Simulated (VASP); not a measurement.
# SiC3 (P1) in VASP: relaxation of cell and atoms with PBE

Aim: the relaxation of cell and atoms of SiC3 with PBE.

All numbers are computed with VASP 6.6.1; they aren't measurements. Logs are shortened: lines on timing, memory, paths and dates and some standing lists are left out, and cuts for length are marked.

### 1 The cell of the first run

The typed cell holds 8 atoms: a = 4.591 Å, b = 4.841 Å, c = 4.655 Å, α = 73.98°, β = 74.71°, γ = 75.57°.

### 2 Relaxation of cell and atoms, PBE

File INCAR:

```
SYSTEM = SiC3
PREC     = Accurate       ! precision mode
ENCUT    = 600            ! plane-wave cutoff, eV
EDIFF    = 1E-6           ! SCF threshold, eV
ISMEAR   = 0              ! smearing method
SIGMA    = 0.1            ! smearing width, eV
LREAL    = .False.        ! projectors in reciprocal space
LASPH    = .True.         ! aspherical terms in the spheres
NELM     = 100            ! most SCF steps
ALGO     = Normal         ! electronic algorithm
ISIF     = 3              ! what is computed and relaxed
LWAVE    = .False.        ! write WAVECAR
LCHARG   = .False.        ! write CHGCAR
GGA      = PE             ! functional
IBRION   = 2              ! ionic algorithm
NSW      = 80             ! ionic steps
EDIFFG   = -0.025         ! ionic threshold
```

File KPOINTS:

```
regular mesh
0
Gamma
  3 3 3
  0 0 0
```

File POSCAR:

```
SiC3
1.0
    2.7866593668      1.5991127598      3.2787904219
   -2.9929595441      1.6593429649      3.4239204637
   -0.0509892010     -3.2394529616      3.3420725605
Si C
2 6
Direct
    0.6237294071      0.6232277685      0.6251074969
    0.3842577781      0.3797177236      0.3830584459
    0.7026226083      0.1461917997      0.1374131195
    0.8424490731      0.2925119707      0.8594128626
    0.1434530641      0.7165629594      0.1384048657
    0.2894260273      0.8545656631      0.8399781913
    0.1542313927      0.1416858199      0.7118462805
    0.8598306493      0.8455362950      0.3047787376
```

Potentials or basis: VASP PAW PBE potentials, release 64 (Si, C).

Command:

```console
cat potpaw_PBE.64/Si/POTCAR potpaw_PBE.64/C/POTCAR > POTCAR
mpirun -np 1 vasp_std > vasp.out
```

OUTCAR:

```text
SYSTEM = SiC3
   PREC = Accurate
   ENCUT = 600
   EDIFF = 1E-6
   ISMEAR = 0
   LREAL = .False.
   LASPH = .True.
   NELM = 100
   ISIF = 3
   GGA = PE
   IBRION = 2
   NSW = 80
   EDIFFG = -0.025

 ion  position               nearest neighbor table
   1  0.624  0.623  0.625-   8 1.84   6 1.89   4 1.89   2 2.43
   2  0.384  0.380  0.383-   7 1.89   3 1.93   5 1.98   1 2.43
   3  0.703  0.146  0.137-   4 1.37   8 1.55   2 1.93
   4  0.842  0.293  0.859-   3 1.37   7 1.51   1 1.89
   5  0.143  0.717  0.138-   8 1.42   6 1.43   2 1.98
   6  0.289  0.855  0.840-   7 1.41   5 1.43   1 1.89
   7  0.154  0.142  0.712-   6 1.41   4 1.51   2 1.89
   8  0.860  0.846  0.305-   5 1.42   3 1.55   1 1.84

  LATTYP: Found a triclinic cell.
 ALAT       =     4.6546862825
 B/A-ratio  =     1.2277735516
 C/A-ratio  =     0.9862199528
 COS(alpha) =     0.0036661647
 COS(beta)  =     0.2637465159
 COS(gamma) =     0.5806483973

  Lattice vectors:

 A1 = (  -0.0509892010,  -3.2394529616,   3.3420725605)
 A2 = (   2.9419703431,  -4.8987959265,  -0.0818479032)
 A3 = (   2.7866593668,   1.5991127598,   3.2787904219)

Analysis of symmetry for initial positions (statically):
=====================================================================
 Subroutine PRICEL returns:
 Original cell was already a primitive cell.

 Routine SETGRP: Setting up the symmetry group for a
 triclinic supercell.

 Subroutine GETGRP returns: Found  1 space group operations
 (whereof  1 operations were pure point group operations)
 out of a pool of  2 trial point group operations.

The static configuration has the point symmetry C_1 .

Analysis of symmetry for dynamics (positions and initial velocities):
=====================================================================
 Subroutine PRICEL returns:
 Original cell was already a primitive cell.

 Routine SETGRP: Setting up the symmetry group for a
 triclinic supercell.

 Subroutine GETGRP returns: Found  1 space group operations
 (whereof  1 operations were pure point group operations)
 out of a pool of  2 trial point group operations.

The dynamic configuration has the point symmetry C_1 .

 Subroutine INISYM returns: Found  1 space group operations
 (whereof  1 operations are pure point group operations),
 and found     1 'primitive' translations

----------------------------------------------------------------------------------------

                                     Primitive cell

  volume of cell :      94.1458

  direct lattice vectors                    reciprocal lattice vectors
     2.786659367  1.599112760  3.278790422     0.176718251  0.104392435  0.103883174
    -2.992959544  1.659342965  3.423920464    -0.169586378  0.100699180  0.095019835
    -0.050989201 -3.239452962  3.342072561     0.000367484 -0.205581083  0.099952494

  length of vectors
     4.590544486  4.840914919  4.654686283     0.230040941  0.218926091  0.228591815

  position of ions in fractional coordinates (direct lattice)
     0.623729407  0.623227769  0.625107497
     0.384257778  0.379717724  0.383058446
     0.702622608  0.146191800  0.137413120
     0.842449073  0.292511971  0.859412863
     0.143453064  0.716562959  0.138404866
     0.289426027  0.854565663  0.839978191
     0.154231393  0.141685820  0.711846280
     0.859830649  0.845536295  0.304778738

  ion indices of the primitive-cell ions
   primitive index   ion index
                 1           1
                 2           2
                 3           3
                 4           4
                 5           5
                 6           6
                 7           7
                 8           8

----------------------------------------------------------------------------------------

 KPOINTS: regular mesh

Automatic generation of k-mesh.
 Grid dimensions read from file:
 generate k-points for:    3    3    3

 Generating k-lattice:

  Cartesian coordinates                     Fractional coordinates (reciprocal lattice)
     0.058906084  0.034797478  0.034627725     0.333333333 -0.000000000 -0.000000000
    -0.056528793  0.033566393  0.031673278     0.000000000  0.333333333  0.000000000
     0.000122495 -0.068527028  0.033317498    -0.000000000 -0.000000000  0.333333333

  Length of vectors
     0.076680314  0.072975364  0.076197272

  Shift w.r.t. Gamma in fractional coordinates (k-lattice)
     0.000000000  0.000000000  0.000000000

 Subroutine IBZKPT returns following result:
 ===========================================

 Found     14 irreducible k-points:

 Following reciprocal coordinates:
            Coordinates               Weight
  0.000000  0.000000  0.000000      1.000000
  0.333333 -0.000000 -0.000000      2.000000
  0.000000  0.333333  0.000000      2.000000
  0.333333  0.333333  0.000000      2.000000
 -0.333333  0.333333  0.000000      2.000000
  0.000000 -0.000000  0.333333      2.000000
  0.333333 -0.000000  0.333333      2.000000
 -0.333333 -0.000000  0.333333      2.000000
  0.000000  0.333333  0.333333      2.000000
  0.333333  0.333333  0.333333      2.000000
 -0.333333  0.333333  0.333333      2.000000
  0.000000 -0.333333  0.333333      2.000000
  0.333333 -0.333333  0.333333      2.000000
 -0.333333 -0.333333  0.333333      2.000000
   k-points           NKPTS =     14   k-points in BZ     NKDIM =     14   number of bands    NBANDS=     21
   number of dos      NEDOS =    301   number of ions     NIONS =      8
   total plane-waves  NPLWV =  64000
   dimension x,y,z NGX =    40 NGY =   40 NGZ =   40
   dimension x,y,z NGXF=    80 NGYF=   80 NGZF=   80
   ions per type =               2   6
   NGX,Y,Z   is equivalent  to a cutoff of  14.49, 13.74, 14.29 a.u.
   NGXF,Y,Z  is equivalent  to a cutoff of  28.97, 27.47, 28.57 a.u.
 SYSTEM =  SiC3
   PREC   = accura    normal or accurate (medium, high low for compatibility)
   ISTART =      0    job   : 0-new  1-cont  2-samecut
   ICHARG =      2    charge: 1-file 2-atom 10-const
   ISPIN  =      1    spin polarized calculation?
   LNONCOLLINEAR =      F non collinear calculations
   LSORBIT =      F    spin-orbit coupling
   LASPH  =      T    aspherical Exc in radial PAW
   ENCUT  =  600.0 eV  44.10 Ry    6.64 a.u.   9.17  9.67  9.30*2*pi/ulx,y,z
   NELM   =    100;   NELMIN=  2; NELMDL= -5     # of ELM steps
   EDIFF  = 0.1E-05   stopping-criterion for ELM
   LREAL  =      F    real-space projection
   EDIFFG = -.3E-01   stopping-criterion for IOM
   NSW    =     80    number of steps for IOM
   IBRION =      2    ionic relax: 0-MD 1-quasi-New 2-CG
   NFREE  =      1    steps in history (QN), initial steepest desc. (CG)
   ISIF   =      3    stress and relaxation
   ISYM   =      2    0-nonsym 1-usesym 2-fastsym
   POTIM  = 0.5000    time-step for ionic-motion
   TEBEG  =    0.0;   TEEND  =   0.0 temperature during run
   PSTRESS=    0.0 pullay stress
   NELECT =      32.0000    total number of electrons
   NUPDOWN=      -1.0000    fix difference up-down
   EMIN   =  10.00;   EMAX   =-10.00  energy-range for DOS
   EFERMI =   0.00;   METHOD = LEGACY
   ISMEAR =     0;   SIGMA  =   0.10  broadening in eV -4-tet -1-fermi 0-gaus
   EFERMI_NEDOS =   21; number of points for ismear=-14 and -15
   IALGO  =     38    algorithm
   IMIX   =      4    mixing-type and parameters
     AMIX     =   0.40;   BMIX     =  1.00
     AMIX_MAG =   1.60;   BMIX_MAG =  1.00
  volume/ion in A,a.u.               =      11.77        79.42
  Fermi-wavevector in a.u.,A,eV,Ry     =   1.142504  2.159020 17.759908  1.305316
  Thomas-Fermi vector in A             =   2.279202
   LORBIT       =      0    0 simple, 1 ext, 2 COOP (PROOUT), +10 PAW based schemes
   GGA     = PE    functional components
   LHFCALC =     F    Hartree Fock is set to
   AEXX    =    0.0000 exact exchange contribution
   IVDW    =     0    specifies the selected vdW correction
   LEPSILON=     F    determine dielectric tensor
   LRPA    =     F    only Hartree local field effects (RPA)
 conjugate gradient relaxation of ions
 non-spin polarized calculation
 Gauss-broadening in eV      SIGMA  =   0.10
  energy-cutoff  :      600.00
  volume of cell :       94.15
 maximum number of plane-waves:      3157
 NGX is ok and might be reduce to    40

--------------------------------------- Ionic step        1  -------------------------------------------

 number of electron      31.9999999 magnetization

 Free energy of the ion-electron system (eV)
  ---------------------------------------------------
  ext. energy  EPLUGINS =         0.00000000
  ---------------------------------------------------
  free energy    TOTEN  =       -63.24621909 eV

  energy without entropy =      -63.24621909  energy(sigma->0) =      -63.24621909

------------------------ aborting loop because EDIFF is reached ----------------------------------------

  FORCE on cell =-STRESS in cart. coord.  units (eV):
  Direction    XX          YY          ZZ          XY          YZ          ZX
  --------------------------------------------------------------------------------------
  -------------------------------------------------------------------------------------
  Total      -10.3931313     -0.1458721     -0.1728526      1.8438799      0.5691077      0.7445068
  in kB     -176.8708392     -2.4824587     -2.9416149     31.3792429      9.6851045     12.6700556
  external PRESSURE =     -60.7649710 kB  Pullay stress =       0.0000000 kB
[... 107 lines left out ...]
  FREE ENERGIE OF THE ION-ELECTRON SYSTEM (eV)
  ---------------------------------------------------
  free  energy   TOTEN  =       -63.6879907441 eV

  energy  without entropy=      -63.6879907441  energy(sigma->0) =      -63.68799074

 E-fermi :   4.7520     XC(G=0):  -9.9985

 val. band max:        4.2634308912   @ k =   0.3333  -0.3333   0.3333
 cond. band min:       5.6981158925   @ k =   0.0000   0.0000   0.0000
 fundamental gap:      1.4346850012
 Fermi energy:         4.7519766495

 k-point     1 :       0.0000    0.0000    0.0000
  band No.  band energies     occupation
      1     -12.3396      2.00000
      2      -8.7347      2.00000
      3      -8.7292      2.00000
      4      -5.6195      2.00000
      5      -5.5967      2.00000
      6      -5.4994      2.00000
[... 325 lines left out ...]
     20      10.0068      0.00000
     21      10.2906      0.00000

[... ionic steps 4 to 25 ...]

--------------------------------------- Ionic step       26  -------------------------------------------

 number of electron      32.0000001 magnetization

------------------------ aborting loop because EDIFF is reached ----------------------------------------
[... 79 lines left out ...]
--------------------------------------- Ionic step       28  -------------------------------------------

 number of electron      32.0000001 magnetization

 Free energy of the ion-electron system (eV)
  ---------------------------------------------------
  ext. energy  EPLUGINS =         0.00000000
  ---------------------------------------------------
  free energy    TOTEN  =       -63.80625297 eV

  energy without entropy =      -63.80625297  energy(sigma->0) =      -63.80625297

 E-fermi :   4.7613     XC(G=0): -10.0171

 val. band max:        4.2952696984   @ k =  -0.3333  -0.3333   0.3333
 cond. band min:       5.7640200765   @ k =   0.0000   0.0000   0.0000
 fundamental gap:      1.4687503781
 Fermi energy:         4.7612647238

 k-point     1 :       0.0000    0.0000    0.0000
  band No.  band energies     occupation
      1     -12.3219      2.00000
      2      -8.7073      2.00000
      3      -8.7055      2.00000
      4      -5.5809      2.00000
      5      -5.5785      2.00000
      6      -5.4830      2.00000
[... 360 lines left out ...]
  FREE ENERGIE OF THE ION-ELECTRON SYSTEM (eV)
  ---------------------------------------------------
  free  energy   TOTEN  =       -63.8062529693 eV

  energy  without entropy=      -63.8062529692  energy(sigma->0) =      -63.80625297

 reached required accuracy - stopping structural energy minimisation
```

It took 8.6 min on 1 thread of Intel Xeon 6975P-C (Granite Rapids), shared host; peak memory 0.24 GiB.

What came out:

```yaml
Free_energy: -63.8063 eV
Relaxed_volume: 11.37 Å³/atom
Relaxed_cell: a = 4.640 Å, b = 4.645 Å, c = 4.643 Å, α = 74.62°, β = 74.65°, γ = 74.65°
Space_group_after_relaxing_to_0.1_Å: R-3m (No. 166)
Energy_gained_by_relaxing: 70.0 meV/atom
Ionic_steps: 28
Pressure_after_relaxing: 0.0 GPa
Largest_force_after_relaxing: 0.017 eV/Å
Band_gap_on_the_k_mesh: 1.47 eV (least direct gap 2.13 eV)
```

Forces on the atoms (eV/Å):
```
Si  -0.001 -0.005 -0.013
Si   0.000  0.000  0.008
C    0.002 -0.011  0.003
C    0.000  0.009 -0.006
C   -0.004  0.000  0.007
C    0.008  0.005  0.003
C   -0.017  0.000  0.000
C    0.013  0.003 -0.003
```

The path:
```
step  energy change (eV)  largest force (eV/Å)  pressure (GPa)  volume (Å³)
   1              0.0000                3.3053           -6.08        94.15
   2              1.7028               11.2196           20.93        88.06
   3             -0.4418                1.3258           -1.04        91.98
   4             -0.2228                3.4516            5.78        90.19
   5             -0.5126                0.6763            0.69        91.38
   6             -0.5278                0.8058           -0.86        91.76
   7             -0.5309                0.4825           -0.43        91.65
   8             -0.5460                0.3150           -0.58        91.64
   9             -0.5461                0.3464           -0.59        91.64
  10             -0.5536                0.1684            0.25        91.33
  11             -0.5537                0.1535            0.21        91.35
  12             -0.5556                0.1543           -0.21        91.37
  13             -0.5556                0.1560           -0.22        91.37
  14             -0.5567                0.1492           -0.24        91.28
  15             -0.5567                0.1390           -0.23        91.28
  16             -0.5578                0.0717            0.09        91.10
  17             -0.5581                0.0782            0.31        90.98
  18             -0.5589                0.0816            0.01        90.99
  19             -0.5589                0.0825            0.00        90.99
  20             -0.5592                0.0671           -0.09        91.00
  21             -0.5592                0.0640           -0.08        91.00
  22             -0.5596                0.0497            0.07        90.96
  23             -0.5596                0.0571            0.10        90.95
  24             -0.5599                0.0417           -0.01        90.99
  25             -0.5599                0.0454           -0.02        90.99
  26             -0.5599                0.0633           -0.06        91.00
  27             -0.5600                0.0378           -0.05        91.00
  28             -0.5600                0.0173            0.03        90.98
```

Final structure:
```cif
data_structure
_symmetry_space_group_name_H-M 'P 1'
_symmetry_Int_Tables_number 1
_cell_length_a 4.6398
_cell_length_b 4.6453
_cell_length_c 4.6426
_cell_angle_alpha 74.615
_cell_angle_beta 74.655
_cell_angle_gamma 74.648
_cell_volume 90.98
loop_
_atom_site_label
_atom_site_type_symbol
_atom_site_fract_x
_atom_site_fract_y
_atom_site_fract_z
_atom_site_occupancy
Si1 Si 0.62385 0.62389 0.62385 1
Si2 Si 0.37625 0.37618 0.37618 1
C1 C 0.70880 0.14637 0.14595 1
C2 C 0.85426 0.29134 0.85388 1
C3 C 0.14572 0.70860 0.14615 1
C4 C 0.29110 0.85361 0.85398 1
C5 C 0.14634 0.14580 0.70873 1
C6 C 0.85368 0.85421 0.29129 1
```

Caveat: the k points lie up to 0.48 Å⁻¹ apart in the final cell. A k mesh can miss the band edges.
